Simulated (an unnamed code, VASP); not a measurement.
## Sn3Bi2O3: VASP beside the unnamed code

```xyz
16
Lattice="3.8639 0.0000 0.0000 0.0000 3.8639 0.0000 0.0000 0.0000 24.8703" Properties=species:S:1:pos:R:3 pbc="T T T"
Sn    0.0000    1.9320    1.1608
Sn    1.9320    0.0000   23.7095
Sn    0.0000    1.9320   20.9785
Sn    1.9320    0.0000   18.6493
Sn    1.9320    0.0000    3.8918
Sn    0.0000    1.9320    6.2209
Bi    0.0000    1.9320   15.6050
Bi    1.9320    0.0000   13.9007
Bi    1.9320    0.0000    9.2653
Bi    0.0000    1.9320   10.9696
O     1.9320    1.9320    0.0000
O     0.0000    0.0000    0.0000
O     1.9320    1.9320   19.8224
O     0.0000    0.0000   19.8224
O     0.0000    0.0000    5.0479
O     1.9320    1.9320    5.0479
```

Alike in both runs: task single point; functional PBE; k mesh 6 × 6 × 1; occupations gaussian, width 0.2 eV; no spin polarisation.

|  | VASP | unnamed code |
| --- | --- | --- |
| version | VASP 6.6.1 | unnamed code |
| potentials or method | VASP PAW PBE potentials, release 64 (Sn_d, Bi_d, O) | scalar-relativistic, plane waves, PAW |
| plane-wave cutoff (eV) | 600 | 420 |
| valence electrons in the cell | 180 | 180 |

VASP gave:

| Item | Value |
| --- | --- |
| gap on the k mesh at the Fermi level (eV) | none |
| pressure (GPa) | 0.1 |
| rms of the force components (eV/Å) | 0.042 |

Task: What did the unnamed code give for the same quantities?

Result: gap on the k mesh at the Fermi level (eV): none; pressure (GPa): 0.0; rms of the force components (eV/Å): 0.025.

Atom by atom the forces differ by 0.027 eV/Å (rms over components). A gap of «none» marks a metal or a gap that the smearing closes.

Neither program's run includes spin-orbit coupling.

Time and hardware:

|  | VASP | unnamed code |
| --- | --- | --- |
| wall time | not given | 22 s |
| run on | 1 core | 1 thread |
| processor | Intel Xeon 8259CL | Arm Neoverse V2 |
| launch command | `mpirun -np 1 vasp_std > vasp.out` | `dft run input.yaml --threads 1 --pin off --max-ram 2560MiB --backend cpu --events-out ev --progress --plain --runs-dir out` |

Each time is that of a single run on a shared host, so it is rough. A time includes anything else that the run computed. The unnamed code was a development build. These times show the scale of the cost.
